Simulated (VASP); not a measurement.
# CoSi2 (Fm-3m) in VASP: notebook

The runs below take CoSi2 through single point, with PBEsol.

All numbers are computed with VASP 6.6.1; they aren't measurements. Logs are shortened: lines on timing, memory, paths and dates and some standing lists are left out, and cuts for length are marked.

### 1 The cell of the first run

Symmetry: Fm-3m, No. 225, cubic system. The conventional cell has a = 5.313 Å, b = 5.313 Å, c = 5.313 Å, α = 90.00°, β = 90.00°, γ = 90.00°. Co (site symmetry m-3m) has 8 Si at 2.30 Å within 3.0 Å. Si (site symmetry -43m) has 4 Co at 2.30 Å and 6 Si at 2.66 Å within 3.0 Å.

### 2 Single point, PBEsol

Contents of INCAR:

```
PREC = Accurate
ENCUT = 520
EDIFF = 1E-7
ISMEAR = 0
SIGMA = 0.15
LREAL = F
LASPH = T
NELM = 80
ALGO = Normal
ISIF = 2
LWAVE = F
LCHARG = T
GGA = PS
LELF = T
LVHAR = T
NBANDS = 16
```

Contents of KPOINTS:

```
Automatic mesh
0
Gamma
  18 18 18
```

Contents of POSCAR:

```
CoSi2
1.0
    0.0000000000      2.6562539720      2.6562539720
    2.6562539720      0.0000000000      2.6562539720
    2.6562539720      2.6562539720      0.0000000000
Co Si
1 2
Direct
    0.0000000000      0.0000000000      0.0000000000
    0.2500000000      0.2500000000      0.2500000000
    0.7500000000      0.7500000000      0.7500000000
```

Potentials or basis: VASP PAW PBE potentials, release 64 (Co, Si).

Started as:

```
$ cat potpaw_PBE.64/Co/POTCAR potpaw_PBE.64/Si/POTCAR > POTCAR
$ mpirun -np 1 vasp_std > vasp.out
```

OUTCAR:

```text
PREC = Accurate
   ENCUT = 520
   EDIFF = 1E-7
   ISMEAR = 0
   LREAL = F
   LASPH = T
   NELM = 80
   ISIF = 2
   GGA = PS

 ion  position               nearest neighbor table
   1  0.000  0.000  0.000-   3 2.30   3 2.30   3 2.30   2 2.30   3 2.30   2 2.30   2 2.30   2 2.30

   2  0.250  0.250  0.250-   1 2.30   1 2.30   1 2.30   1 2.30   3 2.66   3 2.66   3 2.66   3 2.66
                             3 2.66   3 2.66
   3  0.750  0.750  0.750-   1 2.30   1 2.30   1 2.30   1 2.30   2 2.66   2 2.66   2 2.66   2 2.66
                             2 2.66   2 2.66

  LATTYP: Found a face centered cubic cell.
 ALAT       =     5.3125079440

  Lattice vectors:

 A1 = (   0.0000000000,   2.6562539720,   2.6562539720)
 A2 = (   2.6562539720,   0.0000000000,   2.6562539720)
 A3 = (   2.6562539720,   2.6562539720,   0.0000000000)

Analysis of symmetry for initial positions (statically):
=====================================================================
 Subroutine PRICEL returns:
 Original cell was already a primitive cell.

 Routine SETGRP: Setting up the symmetry group for a
 face centered cubic supercell.

 Subroutine GETGRP returns: Found 48 space group operations
 (whereof 48 operations were pure point group operations)
 out of a pool of 48 trial point group operations.

The static configuration has the point symmetry O_h .

Analysis of symmetry for dynamics (positions and initial velocities):
=====================================================================
 Subroutine PRICEL returns:
 Original cell was already a primitive cell.

 Routine SETGRP: Setting up the symmetry group for a
 face centered cubic supercell.

 Subroutine GETGRP returns: Found 48 space group operations
 (whereof 48 operations were pure point group operations)
 out of a pool of 48 trial point group operations.

The dynamic configuration has the point symmetry O_h .

 Subroutine INISYM returns: Found 48 space group operations
 (whereof 48 operations are pure point group operations),
 and found     1 'primitive' translations

----------------------------------------------------------------------------------------

                                     Primitive cell

  volume of cell :      37.4834

  direct lattice vectors                    reciprocal lattice vectors
     0.000000000  2.656253972  2.656253972    -0.188235013  0.188235013  0.188235013
     2.656253972  0.000000000  2.656253972     0.188235013 -0.188235013  0.188235013
     2.656253972  2.656253972  0.000000000     0.188235013  0.188235013 -0.188235013

  length of vectors
     3.756510392  3.756510392  3.756510392     0.326032606  0.326032606  0.326032606

  position of ions in fractional coordinates (direct lattice)
     0.000000000  0.000000000  0.000000000
     0.250000000  0.250000000  0.250000000
     0.750000000  0.750000000  0.750000000

  ion indices of the primitive-cell ions
   primitive index   ion index
                 1           1
                 2           2
                 3           3

----------------------------------------------------------------------------------------

 KPOINTS: Automatic mesh

Automatic generation of k-mesh.
 Grid dimensions read from file:
 generate k-points for:   18   18   18

 Generating k-lattice:

  Cartesian coordinates                     Fractional coordinates (reciprocal lattice)
    -0.010457501  0.010457501  0.010457501     0.055555556  0.000000000  0.000000000
     0.010457501 -0.010457501  0.010457501     0.000000000  0.055555556  0.000000000
     0.010457501  0.010457501 -0.010457501     0.000000000  0.000000000  0.055555556

  Length of vectors
     0.018112923  0.018112923  0.018112923

  Shift w.r.t. Gamma in fractional coordinates (k-lattice)
     0.000000000  0.000000000  0.000000000

 Subroutine IBZKPT returns following result:
 ===========================================

 Found    195 irreducible k-points:

 Following reciprocal coordinates:
            Coordinates               Weight
  0.000000  0.000000  0.000000      1.000000
  0.055556  0.000000  0.000000      8.000000
  0.111111  0.000000  0.000000      8.000000
  0.166667  0.000000  0.000000      8.000000
  0.222222  0.000000  0.000000      8.000000
  0.277778  0.000000  0.000000      8.000000
[... 16 lines left out ...]
 -0.277778  0.055556  0.000000     24.000000
 -0.222222  0.055556  0.000000     24.000000
 [... further k-points ...]
   k-points           NKPTS =    195   k-points in BZ     NKDIM =    195   number of bands    NBANDS=     16
   number of dos      NEDOS =    301   number of ions     NIONS =      3
   total plane-waves  NPLWV =  21952
   dimension x,y,z NGX =    28 NGY =   28 NGZ =   28
   dimension x,y,z NGXF=    56 NGYF=   56 NGZF=   56
   ions per type =               1   2
   NGX,Y,Z   is equivalent  to a cutoff of  12.39, 12.39, 12.39 a.u.
   NGXF,Y,Z  is equivalent  to a cutoff of  24.78, 24.78, 24.78 a.u.
 SYSTEM =  unknown system
   PREC   = accura    normal or accurate (medium, high low for compatibility)
   ISTART =      0    job   : 0-new  1-cont  2-samecut
   ICHARG =      2    charge: 1-file 2-atom 10-const
   ISPIN  =      1    spin polarized calculation?
   LNONCOLLINEAR =      F non collinear calculations
   LSORBIT =      F    spin-orbit coupling
   LASPH  =      T    aspherical Exc in radial PAW
   ENCUT  =  520.0 eV  38.22 Ry    6.18 a.u.   6.98  6.98  6.98*2*pi/ulx,y,z
   NELM   =     80;   NELMIN=  2; NELMDL= -5     # of ELM steps
   EDIFF  = 0.1E-06   stopping-criterion for ELM
   LREAL  =      F    real-space projection
   EDIFFG = 0.1E-05   stopping-criterion for IOM
   NSW    =      0    number of steps for IOM
   IBRION =     -1    ionic relax: 0-MD 1-quasi-New 2-CG
   NFREE  =      0    steps in history (QN), initial steepest desc. (CG)
   ISIF   =      2    stress and relaxation
   ISYM   =      2    0-nonsym 1-usesym 2-fastsym
   POTIM  = 0.5000    time-step for ionic-motion
   TEBEG  =    0.0;   TEEND  =   0.0 temperature during run
   PSTRESS=    0.0 pullay stress
   NELECT =      17.0000    total number of electrons
   NUPDOWN=      -1.0000    fix difference up-down
   EMIN   =  10.00;   EMAX   =-10.00  energy-range for DOS
   EFERMI =   0.00;   METHOD = LEGACY
   ISMEAR =     0;   SIGMA  =   0.15  broadening in eV -4-tet -1-fermi 0-gaus
   EFERMI_NEDOS =   21; number of points for ismear=-14 and -15
   IALGO  =     38    algorithm
   IMIX   =      4    mixing-type and parameters
     AMIX     =   0.40;   BMIX     =  1.00
     AMIX_MAG =   1.60;   BMIX_MAG =  1.00
  volume/ion in A,a.u.               =      12.49        84.32
  Fermi-wavevector in a.u.,A,eV,Ry     =   1.257800  2.376897 21.525240  1.582060
  Thomas-Fermi vector in A             =   2.391441
   LORBIT       =      0    0 simple, 1 ext, 2 COOP (PROOUT), +10 PAW based schemes
   GGA     = PS    functional components
   LHFCALC =     F    Hartree Fock is set to
   AEXX    =    0.0000 exact exchange contribution
   IVDW    =     0    specifies the selected vdW correction
   LEPSILON=     F    determine dielectric tensor
   LRPA    =     F    only Hartree local field effects (RPA)
 non-spin polarized calculation
 Gauss-broadening in eV      SIGMA  =   0.15
  energy-cutoff  :      520.00
  volume of cell :       37.48
 maximum number of plane-waves:      1022
   NGX = 13   NGY = 13   NGZ = 13

 number of electron      17.0000005 magnetization

 Free energy of the ion-electron system (eV)
  ---------------------------------------------------
  ext. energy  EPLUGINS =         0.00000000
  ---------------------------------------------------
  free energy    TOTEN  =       -20.98718506 eV

  energy without entropy =      -20.97573840  energy(sigma->0) =      -20.98146173

 E-fermi :  10.3239     XC(G=0): -11.9678

 val. band max:       10.3231394993   @ k =   0.4444   0.1667   0.0556
 cond. band min:      10.3277319702   @ k =   0.2222   0.2222   0.0000
 fundamental gap:      0.0045924709
 Fermi energy:        10.3238697936

 k-point     1 :       0.0000    0.0000    0.0000
  band No.  band energies     occupation
      1      -2.9805      2.00000
      2       6.1373      2.00000
      3       6.1373      2.00000
      4       6.1373      2.00000
      5       8.3426      2.00000
      6       8.3426      2.00000
[... 8 lines left out ...]
     15      16.0934      0.00000
     16      16.0934      0.00000

 k-point     2 :       0.0556    0.0000    0.0000
  band No.  band energies     occupation
      1      -2.9327      2.00000
      2       6.0235      2.00000
      3       6.1545      2.00000
      4       6.1545      2.00000
      5       8.3273      2.00000
      6       8.3273      2.00000
[... 8 lines left out ...]
     15      15.9024      0.00000
     16      15.9996      0.00000

 k-point     3 :       0.1111    0.0000    0.0000
  band No.  band energies     occupation
      1      -2.7895      2.00000
      2       5.7001      2.00000
      3       6.2043      2.00000
      4       6.2043      2.00000
      5       8.2871      2.00000
      6       8.2871      2.00000
[... 8 lines left out ...]
     15      15.7514      0.00000
     16      15.8607      0.00000

 k-point     4 :       0.1667    0.0000    0.0000
  band No.  band energies     occupation
      1      -2.5522      2.00000
      2       5.2061      2.00000
      3       6.2807      2.00000
      4       6.2807      2.00000
      5       8.2376      2.00000
      6       8.2376      2.00000
[... 8 lines left out ...]
     15      15.9290      0.00000
     16      16.7492      0.00000
[... 324 lines left out ...]
 k-point    22 :      -0.3333    0.0556    0.0000
  band No.  band energies     occupation
      1      -1.0778      2.00000
      2       2.8383      2.00000
      3       6.4050      2.00000
      4       6.6605      2.00000
      5       8.1161      2.00000
      6       8.4108      2.00000
[... 8 lines left out ...]
     15      18.6567      0.00000
     16      20.1907      0.00000

 k-point    23 :      -0.2778    0.0556    0.0000
  band No.  band energies     occupation
      1      -1.6055      2.00000
      2       3.6191      2.00000
      3       6.3389      2.00000
      4       6.5988      2.00000
      5       8.0371      2.00000
      6       8.3594      2.00000
[... 8 lines left out ...]
     15      17.8206      0.00000
     16      19.2679      0.00000

 k-point    24 :      -0.2222    0.0556    0.0000
  band No.  band energies     occupation
      1      -2.0516      2.00000
      2       4.3495      2.00000
      3       6.2697      2.00000
      4       6.5004      2.00000
      5       8.0400      2.00000
      6       8.3193      2.00000
[... 8 lines left out ...]
     15      17.0797      0.00000
     16      18.3550      0.00000

 [... further k-points ...]

------------------------ aborting loop because EDIFF is reached ----------------------------------------

  FORCE on cell =-STRESS in cart. coord.  units (eV):
  Direction    XX          YY          ZZ          XY          YZ          ZX
  --------------------------------------------------------------------------------------
  -------------------------------------------------------------------------------------
  Total        0.0202046      0.0202046      0.0202046     -0.0000000      0.0000000     -0.0000000
  in kB        0.8636191      0.8636191      0.8636191     -0.0000000      0.0000000     -0.0000000
  external PRESSURE =       0.8636191 kB  Pullay stress =       0.0000000 kB

 VOLUME and BASIS-vectors are now :
 -----------------------------------------------------------------------------
  energy-cutoff  :      520.00
  volume of cell :       37.48
      direct lattice vectors                 reciprocal lattice vectors
     0.000000000  2.656253972  2.656253972    -0.188235013  0.188235013  0.188235013
     2.656253972  0.000000000  2.656253972     0.188235013 -0.188235013  0.188235013
     2.656253972  2.656253972  0.000000000     0.188235013  0.188235013 -0.188235013

 POSITION                                       TOTAL-FORCE (eV/Angst)
 -----------------------------------------------------------------------------------
      0.00000      0.00000      0.00000         0.000000     -0.000000     -0.000000
      1.32813      1.32813      1.32813        -0.000000     -0.000000     -0.000000
      3.98438      3.98438      3.98438         0.000000      0.000000      0.000000
 -----------------------------------------------------------------------------------
    total drift:                               -0.000000     -0.000000      0.000000

  FREE ENERGIE OF THE ION-ELECTRON SYSTEM (eV)
  ---------------------------------------------------
  free  energy   TOTEN  =       -20.9871850633 eV

  energy  without entropy=      -20.9757384023  energy(sigma->0) =      -20.98146173
```

Wall time 3.4 min (1 thread of Intel Xeon 8259CL, shared host); peak memory 0.24 GiB.

Results:

```
Free energy            : -20.9872 eV
Pressure               : 0.1 GPa
Band gap on the k mesh : zero (an odd number of electrons rules out a gap without spin polarisation)
```

Caveat: the PAW data sets were made with another functional, which shifts forces and pressure a little; the run has no spin polarisation.

(Continued in part 2 of 2.)
